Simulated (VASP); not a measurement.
Input of a VASP 6.6.1 run:

INCAR

```
SYSTEM = Be4ZnTe
ALGO = Normal ; EDIFF = 1E-6
ENCUT = 600 ; GGA = PE
GGA_COMPAT = .False. ; ISIF = 2
ISMEAR = 0 ; LASPH = .True.
LCHARG = .True. ; LELF = .True.
LREAL = .False. ; LVHAR = .True.
LWAVE = .False. ; NBANDS = 22
NELM = 120 ; PREC = Accurate
SIGMA = 0.2
```

File KPOINTS:

```
k-points
0
Gamma
  7 7 2
  0 0 0
```

POSCAR

```
Be4ZnTe
1.0
    3.0221107129      0.0000000000      0.0000000000
   -1.5110553564      2.6172246504      0.0000000000
    0.0000000000      0.0000000000     10.7294870744
Be Zn Te
4 1 1
Direct
    0.0000000000      0.0000000000      0.2184799020
    0.6666666667      0.3333333333      0.3462671745
    0.6666666667      0.3333333333      0.6537328255
    0.0000000000      0.0000000000      0.7815200980
    0.3333333333      0.6666666667      0.5000000000
    0.3333333333      0.6666666667      0.0000000000
```

Potentials or basis: VASP PAW PBE potentials, release 64 (Be, Zn, Te).

Launch:

```sh
$ cat potpaw_PBE.64/Be/POTCAR potpaw_PBE.64/Zn/POTCAR potpaw_PBE.64/Te/POTCAR > POTCAR
$ mpirun -np 1 vasp_std > vasp.out
```

Predict the band gap on the k mesh.

zero (bands 13 and 14 overlap by 5.97 eV).

What does it give for the largest force?

0.026 eV/Å.

What does it give for the pressure?

0.0 GPa.

Stress tensor (GPa, compression positive):
```
-0.05  0.00  0.00
 0.00 -0.05  0.00
 0.00  0.00  0.18
```

Caveat: spin-orbit coupling is left out, which moves the levels of the heavy elements.

Cost: the PBE single point behind this (6 atoms in its input) took 20 s of wall time on one MPI rank of AMD EPYC 9R45 (Zen 5). The host was shared, so the time is rough.
